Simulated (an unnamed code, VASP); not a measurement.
**MnO in VASP and in the unnamed code**

```
Mn O
1.0
     0.00000    2.22391    2.22391
     2.22391    0.00000    2.22391
     2.22391    2.22391    0.00000
Mn O
1 1
Cartesian
  0.0000 0.0000 0.0000
  2.2239 2.2239 2.2239
```

Alike in both runs: task single point; functional PBE; dispersion D3(BJ); k mesh 10 × 10 × 10; occupations fermi-dirac, width 0.05 eV; collinear spin.

|  | VASP | unnamed code |
| --- | --- | --- |
| version | VASP 6.6.1 | unnamed code |
| potentials or method | VASP PAW PBE potentials, release 64 (Mn_pv, O) | unnamed-code PAW |
| plane-wave cutoff (eV) | 520 | 420 |
| valence electrons in the cell | 19 | 21 |

The unnamed code gave:

* gap on the k mesh at the Fermi level (eV): none
* net moment per atom (μB): 2.40
* size of the moment on the site where the two differ most (μB): 4.06

Task: Which values does VASP return?

Result: gap on the k mesh at the Fermi level (eV): none; net moment per atom (μB): 2.40; size of the moment on the site where the two differ most (μB): 4.35.

Site moments also hang on the region over which each program counts them. A gap of «none» marks a metal or a gap that the smearing closes. VASP's potentials hold 19 valence electrons a cell and the unnamed code's 21, so a difference there can come from the potentials and not from the codes.

How long it took:

- unnamed code: 2.1 s of wall time on 2 threads of an AMD EPYC 7B13 (Zen 3), started by `dft run input.yaml --threads 2 --pin off --max-ram 5120MiB --backend cpu --events-out ev --progress --plain --runs-dir out`.

Each run was timed once on a host shared with other jobs, which can slow it. A time includes anything else that the run computed. The unnamed code was a development build. These times show the scale of the cost.
